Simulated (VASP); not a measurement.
# Ga4Sb3As (R3m) in VASP: single point with PBE

Aim: the single point of Ga4Sb3As with PBE.

Everything below comes from runs of VASP 6.6.1. Logs are shortened: lines on timing, memory, paths and dates and some standing lists are left out, and cuts for length are marked.

## (1) The cell of the first run

Symmetry: R3m, No. 160, trigonal system. The conventional cell has a = 4.264 Å, b = 4.264 Å, c = 41.668 Å, α = 90.00°, β = 90.00°, γ = 120.00°. Within 3.2 Å of As (site symmetry 3m) lie 4 Ga at 2.46 to 2.57 Å. Within 3.5 Å of Sb (site symmetry 3m) lie 4 Ga at 2.63 to 2.66 Å. Sb (site symmetry 3m) has 4 Ga at 2.63 to 2.65 Å within 3.5 Å. Sb (site symmetry 3m) has 4 Ga at 2.63 to 2.65 Å within 3.5 Å. Ga (site symmetry 3m) has 3 As at 2.57 Å and 1 Sb at 2.66 Å within 3.4 Å. Within 3.5 Å of Ga (site symmetry 3m) lie 4 Sb at 2.63 to 2.65 Å. Ga (site symmetry 3m) has 4 Sb at 2.63 to 2.65 Å within 3.5 Å. Within 3.2 Å of Ga (site symmetry 3m) lie 1 As at 2.46 Å and 3 Sb at 2.63 Å.

## (2) Single point, PBE

The input, INCAR:

```
  PREC = Accurate
  ENCUT = 520
  EDIFF = 1E-6
  ISMEAR = -1
  SIGMA = 0.02
  LREAL = F
  LASPH = T
  NELM = 100
  ALGO = Normal
  ISIF = 2
  LWAVE = F
  LCHARG = F
  GGA = PE
  NBANDS = 46
```

The input, KPOINTS:

```
Automatic mesh
0
Gamma
  8 8 8
```

The input, POSCAR:

```
Ga4Sb3As
1.0
    2.1318691083      1.2308352036     13.8893687647
   -2.1318691083      1.2308352036     13.8893687647
    0.0000000000     -2.4616704071     13.8893687647
As Sb Ga
1 3 4
Direct
   -0.0001346480     -0.0001346480     -0.0001346480
    0.7478703110      0.7478703110      0.7478703110
    0.5000314141      0.5000314141      0.5000314141
    0.2521989967      0.2521989967      0.2521989967
    0.6840032581      0.6840032581      0.6840032581
    0.4364608709      0.4364608709      0.4364608709
    0.1886981548      0.1886981548      0.1886981548
    0.9408716424      0.9408716424      0.9408716424
```

Potentials or basis: VASP PAW PBE potentials, release 64 (As, Sb, Ga_d).

On the command line:

```bash
$ cat potpaw_PBE.64/As/POTCAR potpaw_PBE.64/Sb/POTCAR potpaw_PBE.64/Ga_d/POTCAR > POTCAR
$ mpirun -np 1 vasp_std > vasp.out
```

OUTCAR:

```text
PREC = Accurate
   ENCUT = 520
   EDIFF = 1E-6
   ISMEAR = -1
   LREAL = F
   LASPH = T
   NELM = 100
   ISIF = 2
   GGA = PE

 ion  position               nearest neighbor table
   1  1.000  1.000  1.000-   8 2.46   5 2.57   5 2.57   5 2.57
   2  0.748  0.748  0.748-   6 2.63   6 2.63   6 2.63   5 2.66
   3  0.500  0.500  0.500-   7 2.63   7 2.63   7 2.63   6 2.65
   4  0.252  0.252  0.252-   8 2.63   8 2.63   8 2.63   7 2.65
   5  0.684  0.684  0.684-   1 2.57   1 2.57   1 2.57   2 2.66
   6  0.436  0.436  0.436-   2 2.63   2 2.63   2 2.63   3 2.65
   7  0.189  0.189  0.189-   3 2.63   3 2.63   3 2.63   4 2.65
   8  0.941  0.941  0.941-   1 2.46   4 2.63   4 2.63   4 2.63

  LATTYP: Found a trigonal (rhomboedric) cell.
 ALAT       =    14.1058280819
 COS(alpha) =     0.9543170758

  Lattice vectors:

 A1 = (   2.1318691083,   1.2308352036,  13.8893687647)
 A2 = (  -2.1318691083,   1.2308352036,  13.8893687647)
 A3 = (   0.0000000000,  -2.4616704071,  13.8893687647)

Analysis of symmetry for initial positions (statically):
=====================================================================
 Subroutine PRICEL returns:
 Original cell was already a primitive cell.

 Routine SETGRP: Setting up the symmetry group for a
 trigonal (rhombohedral) supercell.

 Subroutine GETGRP returns: Found  6 space group operations
 (whereof  6 operations were pure point group operations)
 out of a pool of 12 trial point group operations.

The static configuration has the point symmetry C_3v.

Analysis of symmetry for dynamics (positions and initial velocities):
=====================================================================
 Subroutine PRICEL returns:
 Original cell was already a primitive cell.

 Routine SETGRP: Setting up the symmetry group for a
 trigonal (rhombohedral) supercell.

 Subroutine GETGRP returns: Found  6 space group operations
 (whereof  6 operations were pure point group operations)
 out of a pool of 12 trial point group operations.

The dynamic configuration has the point symmetry C_3v.

 Subroutine INISYM returns: Found  6 space group operations
 (whereof  6 operations are pure point group operations),
 and found     1 'primitive' translations

----------------------------------------------------------------------------------------

                                     Primitive cell

  volume of cell :     218.6725

  direct lattice vectors                    reciprocal lattice vectors
     2.131869108  1.230835204 13.889368765     0.234535975  0.135409408  0.023999171
    -2.131869108  1.230835204 13.889368765    -0.234535975  0.135409408  0.023999171
     0.000000000 -2.461670407 13.889368765     0.000000000 -0.270818817  0.023999171

  length of vectors
    14.105828082 14.105828082 14.105828082     0.271880105  0.271880105  0.271880105

  position of ions in fractional coordinates (direct lattice)
     0.999865352  0.999865352  0.999865352
     0.747870311  0.747870311  0.747870311
     0.500031414  0.500031414  0.500031414
     0.252198997  0.252198997  0.252198997
     0.684003258  0.684003258  0.684003258
     0.436460871  0.436460871  0.436460871
     0.188698155  0.188698155  0.188698155
     0.940871642  0.940871642  0.940871642

  ion indices of the primitive-cell ions
   primitive index   ion index
                 1           1
                 2           2
                 3           3
                 4           4
                 5           5
                 6           6
                 7           7
                 8           8

----------------------------------------------------------------------------------------

 KPOINTS: Automatic mesh

Automatic generation of k-mesh.
 Grid dimensions read from file:
 generate k-points for:    8    8    8

 Generating k-lattice:

  Cartesian coordinates                     Fractional coordinates (reciprocal lattice)
     0.029316997  0.016926176  0.002999896     0.125000000  0.000000000 -0.000000000
    -0.029316997  0.016926176  0.002999896     0.000000000  0.125000000 -0.000000000
     0.000000000 -0.033852352  0.002999896    -0.000000000 -0.000000000  0.125000000

  Length of vectors
     0.033985013  0.033985013  0.033985013

  Shift w.r.t. Gamma in fractional coordinates (k-lattice)
     0.000000000  0.000000000  0.000000000

 Subroutine IBZKPT returns following result:
 ===========================================

 Found     65 irreducible k-points:

 Following reciprocal coordinates:
            Coordinates               Weight
  0.000000  0.000000  0.000000      1.000000
  0.125000  0.000000  0.000000      6.000000
  0.250000  0.000000  0.000000      6.000000
  0.375000  0.000000  0.000000      6.000000
  0.500000  0.000000  0.000000      3.000000
  0.125000  0.125000  0.000000      6.000000
[... 16 lines left out ...]
  0.250000  0.125000  0.125000      6.000000
  0.375000  0.125000  0.125000      6.000000
 [... further k-points ...]
   k-points           NKPTS =     65   k-points in BZ     NKDIM =     65   number of bands    NBANDS=     46
   number of dos      NEDOS =    301   number of ions     NIONS =      8
   total plane-waves  NPLWV = ******
   dimension x,y,z NGX =   108 NGY =  108 NGZ =  108
   dimension x,y,z NGXF=   216 NGYF=  216 NGZF=  216
   ions per type =               1   3   4
   NGX,Y,Z   is equivalent  to a cutoff of  12.73, 12.73, 12.73 a.u.
   NGXF,Y,Z  is equivalent  to a cutoff of  25.46, 25.46, 25.46 a.u.
 SYSTEM =  unknown system
   PREC   = accura    normal or accurate (medium, high low for compatibility)
   ISTART =      0    job   : 0-new  1-cont  2-samecut
   ICHARG =      2    charge: 1-file 2-atom 10-const
   ISPIN  =      1    spin polarized calculation?
   LNONCOLLINEAR =      F non collinear calculations
   LSORBIT =      F    spin-orbit coupling
   LASPH  =      T    aspherical Exc in radial PAW
   ENCUT  =  520.0 eV  38.22 Ry    6.18 a.u.  26.23 26.23 26.23*2*pi/ulx,y,z
   NELM   =    100;   NELMIN=  2; NELMDL= -5     # of ELM steps
   EDIFF  = 0.1E-05   stopping-criterion for ELM
   LREAL  =      F    real-space projection
   EDIFFG = 0.1E-04   stopping-criterion for IOM
   NSW    =      0    number of steps for IOM
   IBRION =     -1    ionic relax: 0-MD 1-quasi-New 2-CG
   NFREE  =      0    steps in history (QN), initial steepest desc. (CG)
   ISIF   =      2    stress and relaxation
   ISYM   =      2    0-nonsym 1-usesym 2-fastsym
   POTIM  = 0.5000    time-step for ionic-motion
   TEBEG  =    0.0;   TEEND  =   0.0 temperature during run
   PSTRESS=    0.0 pullay stress
   NELECT =      72.0000    total number of electrons
   NUPDOWN=      -1.0000    fix difference up-down
   EMIN   =  10.00;   EMAX   =-10.00  energy-range for DOS
   EFERMI =   0.00;   METHOD = LEGACY
   ISMEAR =    -1;   SIGMA  =   0.02  broadening in eV -4-tet -1-fermi 0-gaus
   EFERMI_NEDOS =   21; number of points for ismear=-14 and -15
   IALGO  =     38    algorithm
   IMIX   =      4    mixing-type and parameters
     AMIX     =   0.40;   BMIX     =  1.00
     AMIX_MAG =   1.60;   BMIX_MAG =  1.00
  volume/ion in A,a.u.               =      27.33       184.46
  Fermi-wavevector in a.u.,A,eV,Ry     =   1.130458  2.136255 17.387352  1.277934
  Thomas-Fermi vector in A             =   2.267154
   LORBIT       =      0    0 simple, 1 ext, 2 COOP (PROOUT), +10 PAW based schemes
   GGA     = PE    functional components
   LHFCALC =     F    Hartree Fock is set to
   AEXX    =    0.0000 exact exchange contribution
   IVDW    =     0    specifies the selected vdW correction
   LEPSILON=     F    determine dielectric tensor
   LRPA    =     F    only Hartree local field effects (RPA)
 non-spin polarized calculation
  energy-cutoff  :      520.00
  volume of cell :      218.67
 maximum number of plane-waves:      5916
 NGX is ok and might be reduce to   108
   NGX = 53   NGY = 53   NGZ = 53

 number of electron      72.0000001 magnetization

 Free energy of the ion-electron system (eV)
  ---------------------------------------------------
  ext. energy  EPLUGINS =         0.00000000
  ---------------------------------------------------
  free energy    TOTEN  =       -30.14190646 eV

  energy without entropy =      -30.14133961  energy(sigma->0) =      -30.14162304

 E-fermi :   4.6419     XC(G=0):  -9.1636

 val. band max:        4.6396662142   @ k =   0.2500   0.2500   0.2500
 cond. band min:       4.6829056945   @ k =   0.1250   0.1250   0.1250
 fundamental gap:      0.0432394803
 Fermi energy:         4.6418754795

 k-point     1 :       0.0000    0.0000    0.0000
  band No.  band energies     occupation
      1     -10.5355      2.00000
      2     -10.4994      2.00000
      3     -10.4994      2.00000
      4     -10.4594      2.00000
      5     -10.4594      2.00000
      6     -10.3787      2.00000
[... 38 lines left out ...]
     45       8.3742      0.00000
     46       8.4849      0.00000

 k-point     2 :       0.1250    0.0000    0.0000
  band No.  band energies     occupation
      1     -10.5362      2.00000
      2     -10.5019      2.00000
      3     -10.4970      2.00000
      4     -10.4604      2.00000
      5     -10.4591      2.00000
      6     -10.3815      2.00000
[... 38 lines left out ...]
     45       8.3684      0.00000
     46       8.4193      0.00000

 k-point     3 :       0.2500    0.0000    0.0000
  band No.  band energies     occupation
      1     -10.5406      2.00000
      2     -10.5056      2.00000
      3     -10.4919      2.00000
      4     -10.4627      2.00000
      5     -10.4580      2.00000
      6     -10.3887      2.00000
[... 38 lines left out ...]
     45       8.9392      0.00000
     46       9.0361      0.00000

 k-point     4 :       0.3750    0.0000    0.0000
  band No.  band energies     occupation
      1     -10.5477      2.00000
      2     -10.5064      2.00000
      3     -10.4874      2.00000
      4     -10.4649      2.00000
      5     -10.4560      2.00000
      6     -10.3964      2.00000
[... 920 lines left out ...]
     45       8.3173      0.00000
     46       8.4943      0.00000

 k-point    23 :       0.2500    0.1250    0.1250
  band No.  band energies     occupation
      1     -10.5362      2.00000
      2     -10.5019      2.00000
      3     -10.4970      2.00000
      4     -10.4604      2.00000
      5     -10.4591      2.00000
      6     -10.3815      2.00000
[... 38 lines left out ...]
     45       8.3466      0.00000
     46       8.5446      0.00000

 k-point    24 :       0.3750    0.1250    0.1250
  band No.  band energies     occupation
      1     -10.5406      2.00000
      2     -10.5056      2.00000
      3     -10.4919      2.00000
      4     -10.4627      2.00000
      5     -10.4580      2.00000
      6     -10.3887      2.00000
[... 38 lines left out ...]
     45       9.1610      0.00000
     46       9.2283      0.00000

 [... further k-points ...]
[... 5 lines left out ...]
  --------------------------------------------------------------------------------------
  -------------------------------------------------------------------------------------
  Total        2.9014905      2.9014905      3.0824400      0.0000000      0.0000000      0.0000000
  in kB       21.2587403     21.2587403     22.5845278      0.0000000      0.0000000      0.0000000
  external PRESSURE =      21.7006694 kB  Pullay stress =       0.0000000 kB

 VOLUME and BASIS-vectors are now :
 -----------------------------------------------------------------------------
  energy-cutoff  :      520.00
  volume of cell :      218.67
      direct lattice vectors                 reciprocal lattice vectors
     2.131869108  1.230835204 13.889368765     0.234535975  0.135409408  0.023999171
    -2.131869108  1.230835204 13.889368765    -0.234535975  0.135409408  0.023999171
     0.000000000 -2.461670407 13.889368765     0.000000000 -0.270818817  0.023999171

 POSITION                                       TOTAL-FORCE (eV/Angst)
 -----------------------------------------------------------------------------------
      0.00000      0.00000     41.66250         0.000000      0.000000      0.099908
      0.00000      0.00000     31.16234         0.000000     -0.000000     -0.023474
      0.00000      0.00000     20.83536         0.000000     -0.000000     -0.034511
      0.00000      0.00000     10.50865         0.000000     -0.000000     -0.042695
      0.00000      0.00000     28.50112         0.000000     -0.000000     -0.061601
      0.00000      0.00000     18.18650         0.000000      0.000000      0.030128
      0.00000      0.00000      7.86269         0.000000      0.000000      0.035830
      0.00000      0.00000     39.20434         0.000000     -0.000000     -0.003585
 -----------------------------------------------------------------------------------
    total drift:                               -0.000000      0.000000      0.000016

  FREE ENERGIE OF THE ION-ELECTRON SYSTEM (eV)
  ---------------------------------------------------
  free  energy   TOTEN  =       -30.1419064639 eV

  energy  without entropy=      -30.1413396133  energy(sigma->0) =      -30.14162304
```

Run time: 85 min. Hardware: 1 thread of Intel Xeon 6975P-C (Granite Rapids), shared host; peak memory 2.3 GiB.

Results:

| Quantity | Value |
| --- | --- |
| Free energy | -30.1419 eV |
| Pressure | 2.2 GPa |
| Largest force | 0.100 eV/Å |
| Band gap on the k mesh | zero (bands 36 and 37 overlap by 0.11 eV) |

Forces on the atoms (eV/Å):
```
As   0.000  0.000  0.100
Sb   0.000  0.000 -0.023
Sb   0.000  0.000 -0.035
Sb   0.000  0.000 -0.043
Ga   0.000  0.000 -0.062
Ga   0.000  0.000  0.030
Ga   0.000  0.000  0.036
Ga   0.000  0.000 -0.004
```

Stress tensor (GPa, compression positive):
```
2.13 0.00 0.00
0.00 2.13 0.00
0.00 0.00 2.26
```

Caveat: semilocal functionals underestimate gaps, and a narrow one can read as zero; spin-orbit coupling is left out, which moves the levels of the heavy elements.

The gap in the log of VASP goes by the Fermi energy; the results here count the filled bands.